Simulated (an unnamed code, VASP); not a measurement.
**One calculation of AlN, two programs**

```
Al N
1.0
     3.12151    0.00000    0.00000
    -1.56075    2.70330    0.00000
     0.00000    0.00000    5.03974
Al N
2 2
Direct
  0.66667 0.33333 0.50048
  0.33333 0.66667 0.00048
  0.66667 0.33333 0.87952
  0.33333 0.66667 0.37952
```

Alike in both runs: task single point; functional PBEsol; k mesh 6 × 6 × 4; occupations gaussian, width 0.1 eV; no spin polarisation.

|  | VASP | unnamed code |
| --- | --- | --- |
| version | VASP 6.6.1 | unnamed code |
| potentials or method | VASP PAW PBE potentials, release 64 (Al, N) | scalar-relativistic, plane waves, PAW |
| plane-wave cutoff (eV) | 600 | 420 |
| valence electrons in the cell | 16 | 16 |

```csv
,VASP,unnamed code,unnamed code less VASP
gap on the k mesh at the Fermi level (eV),4.03,4.02,-0.015
least direct gap on the mesh (eV),4.03,4.02,-0.015
pressure (GPa),-3.3,-3.0,+0.22
"traceless stress, the component that is largest in VASP (GPa)",-0.90,-0.89,+0.009
rms of the force components (eV/Å),0.046,0.046,-0.0002
```

VASP's potentials were made for PBE, not for PBEsol. Atom by atom the forces differ by 0.000 eV/Å (rms over components).

Run times:

|  | VASP | unnamed code |
| --- | --- | --- |
| wall time | not given | 1.7 s |
| run on | 1 core | 4 threads |
| processor | Intel Xeon 8259CL | Intel Xeon at 2.7 GHz |
| launch command | `mpirun -np 1 vasp_std > vasp.out` | `dft run input.yaml --threads 4 --pin off --max-ram 6144MiB --backend cpu --events-out ev --progress --plain --runs-dir out` |

Each time is that of a single run on a host shared with other jobs, which can slow it. A run may also have computed things that aren't shown. The unnamed code was a development build. These times show the scale of the cost.
